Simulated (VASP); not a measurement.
# SiB6 (P4mm) in VASP: relaxation of cell and atoms with PBE

Aim: the relaxation of cell and atoms of SiB6 with PBE.

Everything below comes from runs of VASP 6.6.1. Logs are shortened: lines on timing, memory, paths and dates and some standing lists are left out, and cuts for length are marked.

### Step 1. The cell of the first run

Symmetry: P4mm, No. 99, tetragonal system. Conventional cell: a = 4.596 Å, b = 4.596 Å, c = 2.831 Å, α = 90.00°, β = 90.00°, γ = 90.00°. Within 2.1 Å of Si (site symmetry 4mm) lie 4 B at 1.58 Å. B (site symmetry 2mm) has 10 B at 2.14 to 2.83 Å and 2 Si at 2.43 Å within 2.9 Å. B (site symmetry m) has 1 Si at 1.58 Å and 6 B at 2.03 to 2.19 Å within 2.2 Å.

The cell was generated, and may not be a known phase.

### Step 2. Relaxation of cell and atoms, PBE

INCAR reads:

```
SYSTEM = SiB6
ALGO = Normal
EDIFF = 1E-7
EDIFFG = -0.08
ENCUT = 500
GGA = PE
GGA_COMPAT = .False.
IBRION = 2
ISIF = 3
ISMEAR = 0
LASPH = .True.
LCHARG = .False.
LREAL = .False.
LWAVE = .False.
NELM = 120
NELMIN = 4
NSW = 36
PREC = Accurate
SIGMA = 0.2
```

KPOINTS reads:

```
k-points
0
Gamma
  4 4 6
  0 0 0
```

POSCAR reads:

```
SiB6
1.0
    4.5963773000      0.0000000000      0.0000000000
    0.0000000000      4.5963773000      0.0000000000
    0.0000000000      0.0000000000      2.8311761100
Si B
1 6
Direct
    0.5000000000      0.5000000000      0.7482528200
    0.5000000000      0.0000000000      0.4646097500
    0.0000000000      0.5000000000      0.4646097500
    0.7212801400      0.7212801400      0.9766524200
    0.2787198600      0.2787198600      0.9766524200
    0.2787198600      0.7212801400      0.9766524200
    0.7212801400      0.2787198600      0.9766524200
```

Potentials or basis: VASP PAW PBE potentials, release 64 (Si, B).

Started as:

```sh
$ cat potpaw_PBE.64/Si/POTCAR potpaw_PBE.64/B/POTCAR > POTCAR
$ mpirun -np 1 vasp_std > vasp.out
```

OUTCAR:

```text
SYSTEM = SiB6
   EDIFF = 1E-7
   EDIFFG = -0.08
   ENCUT = 500
   GGA = PE
   IBRION = 2
   ISIF = 3
   ISMEAR = 0
   LASPH = .True.
   LREAL = .False.
   NELM = 120
   NELMIN = 4
   NSW = 36
   PREC = Accurate

 ion  position               nearest neighbor table
   1  0.500  0.500  0.748-   4 1.58   5 1.58   6 1.58   7 1.58   2 2.43   3 2.43   2 2.43   3 2.43
                             6 2.62   7 2.62   4 2.62   5 2.62
   2  0.500  0.000  0.465-   4 2.14   5 2.14   6 2.14   7 2.14   1 2.43   1 2.43
   3  0.000  0.500  0.465-   4 2.14   5 2.14   6 2.14   7 2.14   1 2.43   1 2.43
   4  0.721  0.721  0.977-   1 1.58   6 2.03   7 2.03   2 2.14   3 2.14   1 2.62
   5  0.279  0.279  0.977-   1 1.58   6 2.03   7 2.03   2 2.14   3 2.14   1 2.62
   6  0.279  0.721  0.977-   1 1.58   4 2.03   5 2.03   2 2.14   3 2.14   1 2.62
   7  0.721  0.279  0.977-   1 1.58   4 2.03   5 2.03   2 2.14   3 2.14   1 2.62

  LATTYP: Found a simple tetragonal cell.
 ALAT       =     4.5963773000
 C/A-ratio  =     0.6159581612

  Lattice vectors:

 A1 = (   4.5963773000,   0.0000000000,   0.0000000000)
 A2 = (   0.0000000000,   4.5963773000,   0.0000000000)
 A3 = (   0.0000000000,   0.0000000000,   2.8311761100)

Analysis of symmetry for initial positions (statically):
=====================================================================
 Subroutine PRICEL returns:
 Original cell was already a primitive cell.

 Routine SETGRP: Setting up the symmetry group for a
 simple tetragonal supercell.

 Subroutine GETGRP returns: Found  8 space group operations
 (whereof  8 operations were pure point group operations)
 out of a pool of 16 trial point group operations.

The static configuration has the point symmetry C_4v.

Analysis of symmetry for dynamics (positions and initial velocities):
=====================================================================
 Subroutine PRICEL returns:
 Original cell was already a primitive cell.

 Routine SETGRP: Setting up the symmetry group for a
 simple tetragonal supercell.

 Subroutine GETGRP returns: Found  8 space group operations
 (whereof  8 operations were pure point group operations)
 out of a pool of 16 trial point group operations.

The dynamic configuration has the point symmetry C_4v.

 Subroutine INISYM returns: Found  8 space group operations
 (whereof  8 operations are pure point group operations),
 and found     1 'primitive' translations

----------------------------------------------------------------------------------------

                                     Primitive cell

  volume of cell :      59.8134

  direct lattice vectors                    reciprocal lattice vectors
     4.596377300  0.000000000  0.000000000     0.217562644  0.000000000  0.000000000
     0.000000000  4.596377300  0.000000000     0.000000000  0.217562644  0.000000000
     0.000000000  0.000000000  2.831176110     0.000000000  0.000000000  0.353210101

  length of vectors
     4.596377300  4.596377300  2.831176110     0.217562644  0.217562644  0.353210101

  position of ions in fractional coordinates (direct lattice)
     0.500000000  0.500000000  0.748252820
     0.500000000  0.000000000  0.464609750
     0.000000000  0.500000000  0.464609750
     0.721280140  0.721280140  0.976652420
     0.278719860  0.278719860  0.976652420
     0.278719860  0.721280140  0.976652420
     0.721280140  0.278719860  0.976652420

  ion indices of the primitive-cell ions
   primitive index   ion index
                 1           1
                 2           2
                 3           3
                 4           4
                 5           5
                 6           6
                 7           7

----------------------------------------------------------------------------------------

 KPOINTS: k-points

Automatic generation of k-mesh.
 Grid dimensions read from file:
 generate k-points for:    4    4    6

 Generating k-lattice:

  Cartesian coordinates                     Fractional coordinates (reciprocal lattice)
     0.054390661  0.000000000  0.000000000     0.250000000  0.000000000  0.000000000
     0.000000000  0.054390661  0.000000000     0.000000000  0.250000000  0.000000000
     0.000000000  0.000000000  0.058868350     0.000000000  0.000000000  0.166666667

  Length of vectors
     0.054390661  0.054390661  0.058868350

  Shift w.r.t. Gamma in fractional coordinates (k-lattice)
     0.000000000  0.000000000  0.000000000

 Subroutine IBZKPT returns following result:
 ===========================================

 Found     24 irreducible k-points:

 Following reciprocal coordinates:
            Coordinates               Weight
  0.000000  0.000000  0.000000      1.000000
  0.250000  0.000000  0.000000      4.000000
  0.500000  0.000000  0.000000      2.000000
  0.250000  0.250000  0.000000      4.000000
  0.500000  0.250000  0.000000      4.000000
  0.500000  0.500000  0.000000      1.000000
[... 16 lines left out ...]
  0.500000  0.250000  0.500000      4.000000
  0.500000  0.500000  0.500000      1.000000
   k-points           NKPTS =     24   k-points in BZ     NKDIM =     24   number of bands    NBANDS=     15
   number of dos      NEDOS =    301   number of ions     NIONS =      7
   total plane-waves  NPLWV =  31104
   dimension x,y,z NGX =    36 NGY =   36 NGZ =   24
   dimension x,y,z NGXF=    72 NGYF=   72 NGZF=   48
   ions per type =               1   6
   NGX,Y,Z   is equivalent  to a cutoff of  13.02, 13.02, 14.09 a.u.
   NGXF,Y,Z  is equivalent  to a cutoff of  26.04, 26.04, 28.19 a.u.
 SYSTEM =  SiB6
   PREC   = accura    normal or accurate (medium, high low for compatibility)
   ISTART =      0    job   : 0-new  1-cont  2-samecut
   ICHARG =      2    charge: 1-file 2-atom 10-const
   ISPIN  =      1    spin polarized calculation?
   LNONCOLLINEAR =      F non collinear calculations
   LSORBIT =      F    spin-orbit coupling
   LASPH  =      T    aspherical Exc in radial PAW
   ENCUT  =  500.0 eV  36.75 Ry    6.06 a.u.   8.38  8.38  5.16*2*pi/ulx,y,z
   NELM   =    120;   NELMIN=  4; NELMDL= -5     # of ELM steps
   EDIFF  = 0.1E-06   stopping-criterion for ELM
   LREAL  =      F    real-space projection
   EDIFFG = -.8E-01   stopping-criterion for IOM
   NSW    =     36    number of steps for IOM
   IBRION =      2    ionic relax: 0-MD 1-quasi-New 2-CG
   NFREE  =      1    steps in history (QN), initial steepest desc. (CG)
   ISIF   =      3    stress and relaxation
   ISYM   =      2    0-nonsym 1-usesym 2-fastsym
   POTIM  = 0.5000    time-step for ionic-motion
   TEBEG  =    0.0;   TEEND  =   0.0 temperature during run
   PSTRESS=    0.0 pullay stress
   NELECT =      22.0000    total number of electrons
   NUPDOWN=      -1.0000    fix difference up-down
   EMIN   =  10.00;   EMAX   =-10.00  energy-range for DOS
   EFERMI =   0.00;   METHOD = LEGACY
   ISMEAR =     0;   SIGMA  =   0.20  broadening in eV -4-tet -1-fermi 0-gaus
   EFERMI_NEDOS =   21; number of points for ismear=-14 and -15
   IALGO  =     38    algorithm
   IMIX   =      4    mixing-type and parameters
     AMIX     =   0.40;   BMIX     =  1.00
     AMIX_MAG =   1.60;   BMIX_MAG =  1.00
  volume/ion in A,a.u.               =       8.54        57.66
  Fermi-wavevector in a.u.,A,eV,Ry     =   1.172959  2.216572 18.719355  1.375834
  Thomas-Fermi vector in A             =   2.309380
   LORBIT       =      0    0 simple, 1 ext, 2 COOP (PROOUT), +10 PAW based schemes
   GGA     = PE    functional components
   LHFCALC =     F    Hartree Fock is set to
   AEXX    =    0.0000 exact exchange contribution
   IVDW    =     0    specifies the selected vdW correction
   LEPSILON=     F    determine dielectric tensor
   LRPA    =     F    only Hartree local field effects (RPA)
 conjugate gradient relaxation of ions
 non-spin polarized calculation
 Gauss-broadening in eV      SIGMA  =   0.20
  energy-cutoff  :      500.00
  volume of cell :       59.81
 maximum number of plane-waves:      1540
 NGX is ok and might be reduce to    36

--------------------------------------- Ionic step        1  -------------------------------------------

 number of electron      22.0000000 magnetization

 Free energy of the ion-electron system (eV)
  ---------------------------------------------------
  ext. energy  EPLUGINS =         0.00000000
  ---------------------------------------------------
  free energy    TOTEN  =       -25.89246543 eV

  energy without entropy =      -25.85115919  energy(sigma->0) =      -25.87181231

------------------------ aborting loop because EDIFF is reached ----------------------------------------

  FORCE on cell =-STRESS in cart. coord.  units (eV):
  Direction    XX          YY          ZZ          XY          YZ          ZX
  --------------------------------------------------------------------------------------
  -------------------------------------------------------------------------------------
  Total       21.1210933     21.1210933      9.8134931      0.0000000     -0.0000000      0.0000000
  in kB      565.7554555    565.7554555    262.8669449      0.0000000     -0.0000000      0.0000000
  external PRESSURE =     464.7926186 kB  Pullay stress =       0.0000000 kB
[... 104 lines left out ...]
  FREE ENERGIE OF THE ION-ELECTRON SYSTEM (eV)
  ---------------------------------------------------
  free  energy   TOTEN  =       -32.7630723795 eV

  energy  without entropy=      -32.7181987742  energy(sigma->0) =      -32.74063558

 E-fermi :  10.2245     XC(G=0): -12.5765

 val. band max:       10.1683495755   @ k =   0.5000   0.2500   0.5000
 cond. band min:      10.2245270617   @ k =   0.2500   0.0000   0.0000
 fundamental gap:      0.0561774862
 Fermi energy:        10.2244991774

 k-point     1 :       0.0000    0.0000    0.0000
  band No.  band energies     occupation
      1      -7.7065      2.00000
      2      -1.2052      2.00000
      3      -0.4110      2.00000
      4      -0.4110      2.00000
      5      -0.0699      2.00000
      6       4.4106      2.00000
      7       4.4106      2.00000
      8       5.8499      2.00000
      9       9.2964      2.00000
     10       9.8560      1.99082
     11      11.2470      0.00000
     12      11.7632      0.00000
     13      12.1510      0.00000
     14      12.1510      0.00000
[... 401 lines left out ...]
      2      -1.5175      2.00000
      3      -1.3927      2.00000
      4      -0.7532      2.00000
      5       0.6042      2.00000
      6       0.8359      2.00000
      7       0.8359      2.00000
      8       2.1929      2.00000
      9       7.9826      2.00000
     10       9.9049      1.97617
     11      11.1874      0.00000
     12      11.1874      0.00000
     13      12.6422      0.00000
     14      14.8341      0.00000
     15      15.8842      0.00000

[... ionic steps 4 to 22 ...]

--------------------------------------- Ionic step       23  -------------------------------------------

 number of electron      21.9999999 magnetization

------------------------ aborting loop because EDIFF is reached ----------------------------------------
[... 77 lines left out ...]
--------------------------------------- Ionic step       25  -------------------------------------------

 number of electron      22.0000000 magnetization

 Free energy of the ion-electron system (eV)
  ---------------------------------------------------
  ext. energy  EPLUGINS =         0.00000000
  ---------------------------------------------------
  free energy    TOTEN  =       -40.75768230 eV

  energy without entropy =      -40.73091761  energy(sigma->0) =      -40.74429995

 E-fermi :   6.6602     XC(G=0): -11.2399

 val. band max:        6.4846789664   @ k =   0.5000   0.0000   0.5000
 cond. band min:       6.6793880823   @ k =   0.5000   0.5000   0.0000
 fundamental gap:      0.1947091159
 Fermi energy:         6.6601590797

 k-point     1 :       0.0000    0.0000    0.0000
  band No.  band energies     occupation
      1      -8.8243      2.00000
      2      -3.3625      2.00000
      3      -2.0248      2.00000
      4      -1.4989      2.00000
      5      -1.4989      2.00000
      6       0.8294      2.00000
      7       2.3646      2.00000
      8       2.3646      2.00000
      9       2.6012      2.00000
     10       6.4418      1.87745
     11       6.4418      1.87745
     12       7.0078      0.01396
     13       8.5643      0.00000
     14       9.3591      0.00000
[... 447 lines left out ...]
  FREE ENERGIE OF THE ION-ELECTRON SYSTEM (eV)
  ---------------------------------------------------
  free  energy   TOTEN  =       -40.7576823026 eV

  energy  without entropy=      -40.7309176059  energy(sigma->0) =      -40.74429995

 reached required accuracy - stopping structural energy minimisation
```

Run time: 4.2 min. Hardware: 1 thread of Intel Xeon 8481C, shared host; peak memory 0.18 GiB.

What came out:

* Free energy: -40.7577 eV
* Relaxed volume: 8.79 Å³/atom
* Relaxed cell: a = 4.095 Å, b = 4.095 Å, c = 3.670 Å, α = 90.00°, β = 90.00°, γ = 90.00°
* Space group after relaxing (to 0.1 Å): P4mm (No. 99)
* Energy gained by relaxing: 2123.6 meV/atom
* Ionic steps: 25
* Pressure after relaxing: -0.3 GPa
* Largest force after relaxing: 0.058 eV/Å
* Band gap on the k mesh: zero (bands 11 and 12 overlap by 2.57 eV)

Forces on the atoms (eV/Å):
```
Si   0.000  0.000 -0.006
B    0.000  0.000 -0.050
B    0.000  0.000 -0.050
B   -0.037 -0.037  0.026
B    0.037  0.037  0.026
B    0.037 -0.037  0.026
B   -0.037  0.037  0.026
```

Step by step:
| step | energy change (eV) | largest force (eV/Å) | pressure (GPa) | volume (Å³) |
| --- | --- | --- | --- | --- |
| 1 | 0.0000 | 21.3293 | 46.48 | 59.81 |
| 2 | -6.7501 | 1.3683 | -35.15 | 83.80 |
| 3 | -6.8706 | 1.3692 | -35.57 | 82.46 |
| 4 | -6.9816 | 1.3587 | -35.94 | 81.23 |
| 5 | -8.4499 | 1.1443 | -33.88 | 70.00 |
| 6 | -8.2648 | 3.7605 | -17.59 | 64.78 |
| 7 | -8.6542 | 1.1205 | -30.90 | 68.27 |
| 8 | -8.6786 | 1.5159 | -27.48 | 67.02 |
| 9 | -11.4750 | 1.9213 | -12.85 | 55.04 |
| 10 | -12.2452 | 1.8423 | 15.59 | 47.85 |
| 11 | -12.5561 | 1.4236 | 26.41 | 47.53 |
| 12 | -12.7268 | 0.8378 | 19.77 | 47.67 |
| 13 | -13.0021 | 0.9908 | -5.17 | 53.12 |
| 14 | -13.0093 | 0.8771 | -2.20 | 52.28 |
| 15 | -13.2251 | 1.2970 | -2.13 | 53.05 |
| 16 | -14.0247 | 1.4262 | -0.21 | 55.29 |
| 17 | -14.5966 | 1.1848 | 13.36 | 59.34 |
| 18 | -14.7222 | 0.9486 | 7.99 | 58.18 |
| 19 | -14.8038 | 0.5825 | 5.16 | 59.95 |
| 20 | -14.8287 | 0.5091 | 1.92 | 62.83 |
| 21 | -14.8306 | 0.5015 | 2.33 | 62.39 |
| 22 | -14.8477 | 0.2901 | 0.40 | 62.54 |
| 23 | -14.8532 | 0.0819 | -1.53 | 62.69 |
| 24 | -14.8584 | 0.0693 | -1.21 | 62.38 |
| 25 | -14.8652 | 0.0580 | -0.27 | 61.53 |

Final structure:
```yaml
crystal:
  lattice:
    - [4.09458, 0.00000, 0.00000]
    - [0.00000, 4.09458, 0.00000]
    - [0.00000, 0.00000, 3.66991]
  atoms:
    - { symbol: Si, position: [0.50000, 0.50000, 0.67356] }
    - { symbol: B, position: [0.50000, 0.00000, 0.31013] }
    - { symbol: B, position: [0.00000, 0.50000, 0.31013] }
    - { symbol: B, position: [0.78867, 0.78867, 0.07256] }
    - { symbol: B, position: [0.21133, 0.21133, 0.07256] }
    - { symbol: B, position: [0.21133, 0.78867, 0.07256] }
    - { symbol: B, position: [0.78867, 0.21133, 0.07256] }
```

Caveat: the k points lie up to 0.38 Å⁻¹ apart in the final cell, too coarse for converged energies and pressures of a metal; a cell axis changed by over 15 % at a fixed basis, so the end point is rough; the relaxation stopped at a loose force limit of 0.08 eV/Å, so its end isn't a converged minimum.

The gap in the log of VASP goes by the Fermi energy; the results here count the filled bands.